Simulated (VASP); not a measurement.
# BP (F-43m) in VASP: relaxation of the atoms with PBE

Aim: the relaxation of the atoms of BP with PBE.

Program: VASP 6.6.1. These are calculated values, not measurements. Logs are shortened: lines on timing, memory, paths and dates and some standing lists are left out, and cuts for length are marked.

### Step 1. The cell of the first run

It takes space group F-43m (No. 216, cubic). Conventional cell: a = 4.503 Å, b = 4.503 Å, c = 4.503 Å, α = 90.00°, β = 90.00°, γ = 90.00°. Within 2.6 Å of B (site symmetry -43m) lie 4 P at 1.95 Å. P (site symmetry -43m) has 4 B at 1.95 Å within 2.6 Å.

### Step 2. Relaxation of the atoms, PBE (strained cell)

Contents of INCAR:

```
SYSTEM = BP
ALGO     = Normal         ! electronic algorithm
EDIFF    = 1E-7           ! SCF threshold, eV
EDIFFG   = -0.002         ! ionic threshold
ENCUT    = 450            ! plane-wave cutoff, eV
GGA      = PE             ! functional
GGA_COMPAT= .False.      
IBRION   = 2              ! ionic algorithm
ISIF     = 2              ! what is computed and relaxed
ISMEAR   = 0              ! smearing method
LASPH    = .True.         ! aspherical terms in the spheres
LCHARG   = .False.        ! write CHGCAR
LREAL    = .False.        ! projectors in reciprocal space
LWAVE    = .False.        ! write WAVECAR
NELM     = 120            ! most SCF steps
NELMIN   = 4            
NSW      = 60             ! ionic steps
PREC     = Accurate       ! precision mode
SIGMA    = 0.02           ! smearing width, eV
```

Contents of KPOINTS:

```
k-points
0
Gamma
  10 10 10
  0 0 0
```

Contents of POSCAR:

```
BP
1.0
    0.0000000000      2.2514309009      2.2514309009
    2.2514309009      0.0000000000      2.2514309009
    2.2514309009      2.2514309009      0.0000000000
B P
1 1
Direct
    0.0000000000      0.0000000000      0.0000000000
    0.2500000000      0.2500000000      0.2500000000
```

Potentials or basis: VASP PAW PBE potentials, release 64 (B, P).

The run is started by

```bash
cat potpaw_PBE.64/B/POTCAR potpaw_PBE.64/P/POTCAR > POTCAR
mpirun -np 1 vasp_std > vasp.out
```

OUTCAR:

```text
SYSTEM = BP
   EDIFF = 1E-7
   EDIFFG = -0.002
   ENCUT = 450
   GGA = PE
   IBRION = 2
   ISIF = 2
   ISMEAR = 0
   LASPH = .True.
   LREAL = .False.
   NELM = 120
   NELMIN = 4
   NSW = 60
   PREC = Accurate

 ion  position               nearest neighbor table
   1  0.000  0.000  0.000-   2 1.95   2 1.95   2 1.95   2 1.95
   2  0.250  0.250  0.250-   1 1.95   1 1.95   1 1.95   1 1.95

  LATTYP: Found a face centered cubic cell.
 ALAT       =     4.5028618018

  Lattice vectors:

 A1 = (   0.0000000000,   2.2514309009,   2.2514309009)
 A2 = (   2.2514309009,   0.0000000000,   2.2514309009)
 A3 = (   2.2514309009,   2.2514309009,   0.0000000000)

Analysis of symmetry for initial positions (statically):
=====================================================================
 Subroutine PRICEL returns:
 Original cell was already a primitive cell.

 Routine SETGRP: Setting up the symmetry group for a
 face centered cubic supercell.

 Subroutine GETGRP returns: Found 24 space group operations
 (whereof 24 operations were pure point group operations)
 out of a pool of 48 trial point group operations.

The static configuration has the point symmetry T_d .

Analysis of symmetry for dynamics (positions and initial velocities):
=====================================================================
 Subroutine PRICEL returns:
 Original cell was already a primitive cell.

 Routine SETGRP: Setting up the symmetry group for a
 face centered cubic supercell.

 Subroutine GETGRP returns: Found 24 space group operations
 (whereof 24 operations were pure point group operations)
 out of a pool of 48 trial point group operations.

The dynamic configuration has the point symmetry T_d .

 Subroutine INISYM returns: Found 24 space group operations
 (whereof 24 operations are pure point group operations),
 and found     1 'primitive' translations

----------------------------------------------------------------------------------------

                                     Primitive cell

  volume of cell :      22.8247

  direct lattice vectors                    reciprocal lattice vectors
     0.000000000  2.251430901  2.251430901    -0.222080988  0.222080988  0.222080988
     2.251430901  0.000000000  2.251430901     0.222080988 -0.222080988  0.222080988
     2.251430901  2.251430901  0.000000000     0.222080988  0.222080988 -0.222080988

  length of vectors
     3.184004115  3.184004115  3.184004115     0.384655555  0.384655555  0.384655555

  position of ions in fractional coordinates (direct lattice)
     0.000000000  0.000000000  0.000000000
     0.250000000  0.250000000  0.250000000

  ion indices of the primitive-cell ions
   primitive index   ion index
                 1           1
                 2           2

----------------------------------------------------------------------------------------

 KPOINTS: k-points

Automatic generation of k-mesh.
 Grid dimensions read from file:
 generate k-points for:   10   10   10

 Generating k-lattice:

  Cartesian coordinates                     Fractional coordinates (reciprocal lattice)
    -0.022208099  0.022208099  0.022208099     0.100000000  0.000000000  0.000000000
     0.022208099 -0.022208099  0.022208099     0.000000000  0.100000000  0.000000000
     0.022208099  0.022208099 -0.022208099     0.000000000  0.000000000  0.100000000

  Length of vectors
     0.038465556  0.038465556  0.038465556

  Shift w.r.t. Gamma in fractional coordinates (k-lattice)
     0.000000000  0.000000000  0.000000000

 Subroutine IBZKPT returns following result:
 ===========================================

 Found     47 irreducible k-points:

 Following reciprocal coordinates:
            Coordinates               Weight
  0.000000  0.000000  0.000000      1.000000
  0.100000  0.000000  0.000000      8.000000
  0.200000  0.000000  0.000000      8.000000
  0.300000  0.000000  0.000000      8.000000
  0.400000  0.000000  0.000000      8.000000
  0.500000  0.000000  0.000000      4.000000
[... 16 lines left out ...]
  0.300000  0.300000  0.000000      6.000000
  0.400000  0.300000  0.000000     24.000000
 [... further k-points ...]
   k-points           NKPTS =     47   k-points in BZ     NKDIM =     47   number of bands    NBANDS=      8
   number of dos      NEDOS =    301   number of ions     NIONS =      2
   total plane-waves  NPLWV =  13824
   dimension x,y,z NGX =    24 NGY =   24 NGZ =   24
   dimension x,y,z NGXF=    48 NGYF=   48 NGZF=   48
   ions per type =               1   1
   NGX,Y,Z   is equivalent  to a cutoff of  12.53, 12.53, 12.53 a.u.
   NGXF,Y,Z  is equivalent  to a cutoff of  25.06, 25.06, 25.06 a.u.
 SYSTEM =  BP
   PREC   = accura    normal or accurate (medium, high low for compatibility)
   ISTART =      0    job   : 0-new  1-cont  2-samecut
   ICHARG =      2    charge: 1-file 2-atom 10-const
   ISPIN  =      1    spin polarized calculation?
   LNONCOLLINEAR =      F non collinear calculations
   LSORBIT =      F    spin-orbit coupling
   LASPH  =      T    aspherical Exc in radial PAW
   ENCUT  =  450.0 eV  33.07 Ry    5.75 a.u.   5.51  5.51  5.51*2*pi/ulx,y,z
   NELM   =    120;   NELMIN=  4; NELMDL= -5     # of ELM steps
   EDIFF  = 0.1E-06   stopping-criterion for ELM
   LREAL  =      F    real-space projection
   EDIFFG = -.2E-02   stopping-criterion for IOM
   NSW    =     60    number of steps for IOM
   IBRION =      2    ionic relax: 0-MD 1-quasi-New 2-CG
   NFREE  =      1    steps in history (QN), initial steepest desc. (CG)
   ISIF   =      2    stress and relaxation
   ISYM   =      2    0-nonsym 1-usesym 2-fastsym
   POTIM  = 0.5000    time-step for ionic-motion
   TEBEG  =    0.0;   TEEND  =   0.0 temperature during run
   PSTRESS=    0.0 pullay stress
   NELECT =       8.0000    total number of electrons
   NUPDOWN=      -1.0000    fix difference up-down
   EMIN   =  10.00;   EMAX   =-10.00  energy-range for DOS
   EFERMI =   0.00;   METHOD = LEGACY
   ISMEAR =     0;   SIGMA  =   0.02  broadening in eV -4-tet -1-fermi 0-gaus
   EFERMI_NEDOS =   21; number of points for ismear=-14 and -15
   IALGO  =     38    algorithm
   IMIX   =      4    mixing-type and parameters
     AMIX     =   0.40;   BMIX     =  1.00
     AMIX_MAG =   1.60;   BMIX_MAG =  1.00
  volume/ion in A,a.u.               =      11.41        77.01
  Fermi-wavevector in a.u.,A,eV,Ry     =   1.154258  2.181231 18.127197  1.332311
  Thomas-Fermi vector in A             =   2.290896
   LORBIT       =      0    0 simple, 1 ext, 2 COOP (PROOUT), +10 PAW based schemes
   GGA     = PE    functional components
   LHFCALC =     F    Hartree Fock is set to
   AEXX    =    0.0000 exact exchange contribution
   IVDW    =     0    specifies the selected vdW correction
   LEPSILON=     F    determine dielectric tensor
   LRPA    =     F    only Hartree local field effects (RPA)
 conjugate gradient relaxation of ions
 non-spin polarized calculation
 Gauss-broadening in eV      SIGMA  =   0.02
  energy-cutoff  :      450.00
  volume of cell :       22.82
 maximum number of plane-waves:       531
 NGX is ok and might be reduce to    24

 number of electron       8.0000001 magnetization

 Free energy of the ion-electron system (eV)
  ---------------------------------------------------
  ext. energy  EPLUGINS =         0.00000000
  ---------------------------------------------------
  free energy    TOTEN  =       -12.92003020 eV

  energy without entropy =      -12.92003020  energy(sigma->0) =      -12.92003020

 E-fermi :   7.7972     XC(G=0): -11.0079

 val. band max:        7.7111483662   @ k =   0.0000   0.0000   0.0000
 cond. band min:       8.9183215750   @ k =   0.4000   0.4000   0.0000
 fundamental gap:      1.2071732088
 Fermi energy:         7.7972225779

 k-point     1 :       0.0000    0.0000    0.0000
  band No.  band energies     occupation
      1      -7.9591      2.00000
      2       7.7111      2.00000
      3       7.7111      2.00000
      4       7.7111      2.00000
      5      11.1471      0.00000
      6      11.1471      0.00000
      7      11.1471      0.00000
      8      15.4431      0.00000

 k-point     2 :       0.1000    0.0000    0.0000
  band No.  band energies     occupation
      1      -7.7754      2.00000
      2       6.3923      2.00000
      3       7.4103      2.00000
      4       7.4103      2.00000
      5      11.5638      0.00000
      6      11.5638      0.00000
      7      11.6070      0.00000
      8      15.9395      0.00000

 k-point     3 :       0.2000    0.0000    0.0000
  band No.  band energies     occupation
      1      -7.2311      2.00000
      2       4.0159      2.00000
      3       6.8414      2.00000
      4       6.8414      2.00000
      5      11.8457      0.00000
      6      12.2925      0.00000
      7      12.2925      0.00000
      8      17.0426      0.00000

 k-point     4 :       0.3000    0.0000    0.0000
  band No.  band energies     occupation
      1      -6.3553      2.00000
      2       1.6160      2.00000
      3       6.3452      2.00000
      4       6.3452      2.00000
      5      11.7771      0.00000
      6      12.6097      0.00000
      7      12.6097      0.00000
      8      17.8535      0.00000

 k-point     5 :       0.4000    0.0000    0.0000
  band No.  band energies     occupation
      1      -5.2591      2.00000
      2      -0.4477      2.00000
      3       6.0311      2.00000
      4       6.0311      2.00000
      5      11.6738      0.00000
      6      12.5219      0.00000
      7      12.5219      0.00000
      8      17.9710      0.00000
[... 177 lines left out ...]
 k-point    22 :      -0.2000    0.2000    0.0000
  band No.  band energies     occupation
      1      -6.0579      2.00000
      2       2.4065      2.00000
      3       3.4483      2.00000
      4       6.4483      2.00000
      5      12.2434      0.00000
      6      13.0897      0.00000
      7      14.2011      0.00000
      8      16.2147      0.00000

 k-point    23 :       0.3000    0.3000    0.0000
  band No.  band energies     occupation
      1      -5.8017      2.00000
      2       2.8559      2.00000
      3       4.4223      2.00000
      4       4.4223      2.00000
      5       9.2176      0.00000
      6      11.6100      0.00000
      7      16.7242      0.00000
      8      16.7242      0.00000

 k-point    24 :       0.4000    0.3000    0.0000
  band No.  band energies     occupation
      1      -4.9576      2.00000
      2       1.5004      2.00000
      3       3.5754      2.00000
      4       4.1226      2.00000
      5       9.5044      0.00000
      6      11.3273      0.00000
      7      17.3472      0.00000
      8      17.3637      0.00000

 [... further k-points ...]

------------------------ aborting loop because EDIFF is reached ----------------------------------------

  FORCE on cell =-STRESS in cart. coord.  units (eV):
  Direction    XX          YY          ZZ          XY          YZ          ZX
  --------------------------------------------------------------------------------------
  -------------------------------------------------------------------------------------
  Total        0.7072626      0.7072626      0.7072626      0.0000000      0.0000000     -0.0000000
  in kB       49.6461339     49.6461339     49.6461339      0.0000000      0.0000000     -0.0000000
  external PRESSURE =      49.6461339 kB  Pullay stress =       0.0000000 kB

 VOLUME and BASIS-vectors are now :
 -----------------------------------------------------------------------------
  energy-cutoff  :      450.00
  volume of cell :       22.82
      direct lattice vectors                 reciprocal lattice vectors
     0.000000000  2.251430901  2.251430901    -0.222080988  0.222080988  0.222080988
     2.251430901  0.000000000  2.251430901     0.222080988 -0.222080988  0.222080988
     2.251430901  2.251430901  0.000000000     0.222080988  0.222080988 -0.222080988

 POSITION                                       TOTAL-FORCE (eV/Angst)
 -----------------------------------------------------------------------------------
      0.00000      0.00000      0.00000        -0.000000     -0.000000     -0.000000
      1.12572      1.12572      1.12572         0.000000      0.000000      0.000000
 -----------------------------------------------------------------------------------
    total drift:                                0.000000      0.000000      0.000000

  FREE ENERGIE OF THE ION-ELECTRON SYSTEM (eV)
  ---------------------------------------------------
  free  energy   TOTEN  =       -12.9200302043 eV

  energy  without entropy=      -12.9200302043  energy(sigma->0) =      -12.92003020

 reached required accuracy - stopping structural energy minimisation
```

Wall time 6.5 s (1 thread of Intel Xeon (Emerald Rapids), shared host); peak memory 0.13 GiB.

Results:

```
Free energy             : -12.9200 eV
Pressure after relaxing : 5.0 GPa
Band gap on the k mesh  : 1.21 eV (least direct gap 3.44 eV)
```

Final structure:
```
CELL_PARAMETERS angstrom
0.00000 2.25143 2.25143
2.25143 0.00000 2.25143
2.25143 2.25143 0.00000
ATOMIC_POSITIONS crystal
B 0.00000 0.00000 0.00000
P 0.25000 0.25000 0.25000
```

Levels at points of the mesh, in eV from the valence-band top:
```
           k point  band 1  band 2  band 3  band 4  band 5  band 6  band 7  band 8
(0.00, 0.00, 0.00)  -15.67    0.00    0.00    0.00    3.44    3.44    3.44    7.73
(0.50, 0.00, 0.00)  -12.26   -9.20   -1.79   -1.79    3.92    4.73    4.73   10.21
(0.50, 0.50, 0.00)  -10.69   -8.70   -4.20   -4.20    1.29    1.64   12.34   12.34
```

Caveat: the cell differs from its parent crystal (strained cell); the relaxation stopped at its first step, so nothing moved. A k mesh can miss the band edges.
